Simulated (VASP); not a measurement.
## GaP: single point with LDA

The system is GaP, a slab with vacuum.

```xyz
2
Lattice="3.7830 0.0000 0.0000 -1.8915 3.2762 0.0000 0.0000 0.0000 28.0000" Properties=species:S:1:pos:R:3 pbc="T T T"
Ga    0.0000    2.1841   14.2145
P     1.8915    1.0921   13.7855
```

- Program: VASP 6.6.1
- Task: single point
- Functional: LDA
- Potentials or basis: VASP PAW LDA potentials, release 64 (Ga_d, P)
- Cutoff: 400 eV
- k mesh: 9 × 9 × 1
- Occupations: gaussian, width 0.02 eV
- Spin: no spin polarisation

```
Largest force          : 0.053 eV/Å
Band gap on the k mesh : 2.09 eV
```

Forces on the atoms (eV/Å):
```
Ga   0.000  0.000 -0.053
P    0.000  0.000  0.053
```

Levels at points of the mesh, in eV from the valence-band top:
```tsv
k point	band 5	band 6	band 7	band 8	band 9	band 10	band 11	band 12	band 13	band 14
(0.00, 0.00, 0.00)	-14.41	-11.27	-2.53	-0.26	-0.26	2.26	3.76	5.03	5.03	5.21
```

Run time: 3.1 min on 1 thread of Intel Xeon 8481C (shared host), peak memory 0.3 GiB.
